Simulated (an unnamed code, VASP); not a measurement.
## One calculation of Ni, two programs

File INCAR:

```
SYSTEM = Ni
PREC = Accurate
ENCUT = 600
EDIFF = 1E-6
ISMEAR = 0
SIGMA = 0.1
LREAL = .False.
LASPH = .True.
NELM = 200
ALGO = Normal
ISIF = 2
LWAVE = .False.
LCHARG = .False.
ISPIN = 2
MAGMOM = 2
LORBIT = 11
LMAXMIX = 4
GGA = PS
NBANDS = 15
GGA_COMPAT = .False.
```

The input KPOINTS:

```
Automatic mesh
0
Gamma
  8 8 8
  0 0 0
```

The input POSCAR:

```
Ni
1.0
    2.2304398288      0.0000000000      0.0000000000
    0.0000000000      2.2304398288      0.0000000000
    0.0000000000      0.0000000000      2.2304398288
Ni
1
Direct
    0.0000000000      0.0000000000      0.0000000000
```

Input for the unnamed code:

```yaml
crystal:
  lattice:
    - [2.2304398288, 0.0, 0.0]
    - [0.0, 2.2304398288, 0.0]
    - [0.0, 0.0, 2.2304398288]
  atoms:
    - { symbol: Ni, position: [0.0, 0.0, 0.0], spin: 2.0 }
basis:
  ecutwfc: 420
kpoints:
  mp_grid: { grid: [8, 8, 8] }
hamiltonian:
  xc: pbesol
scf:
  occupations: { method: gaussian, width: 0.1 }
  lower_state_search: "off"
output:
  forces: true
  stress: true
  eigenvalues: true
  populations: true
magnetization:
  spin_polarized: true
```

Alike in both runs: task single point; functional PBEsol; k mesh 8 × 8 × 8; occupations gaussian, width 0.1 eV; collinear spin.

|  | VASP | unnamed code |
| --- | --- | --- |
| version | VASP 6.6.1 | unnamed code |
| potentials or method | VASP PAW PBE potentials, release 64 (Ni) | scalar-relativistic, plane waves, PAW |
| plane-wave cutoff (eV) | 600 | 420 |
| valence electrons in the cell | 10 | 18 |

The unnamed code gave:

- gap on the k mesh at the Fermi level (eV): none
- pressure (GPa): 17.0
- net moment per atom (μB): 0.68
- size of the moment on the site where the two differ most (μB): 0.68

Problem. Which values does VASP return?

Solution. gap on the k mesh at the Fermi level (eV): none; pressure (GPa): 16.6; net moment per atom (μB): 0.65; size of the moment on the site where the two differ most (μB): 0.65.

VASP's potentials were made for PBE, not for PBEsol. Site moments also hang on the region over which each program counts them. A gap of «none» marks a metal or a gap that the smearing closes. VASP's potentials hold 10 valence electrons a cell and the unnamed code's 18, so a difference there can come from the potentials and not from the codes.
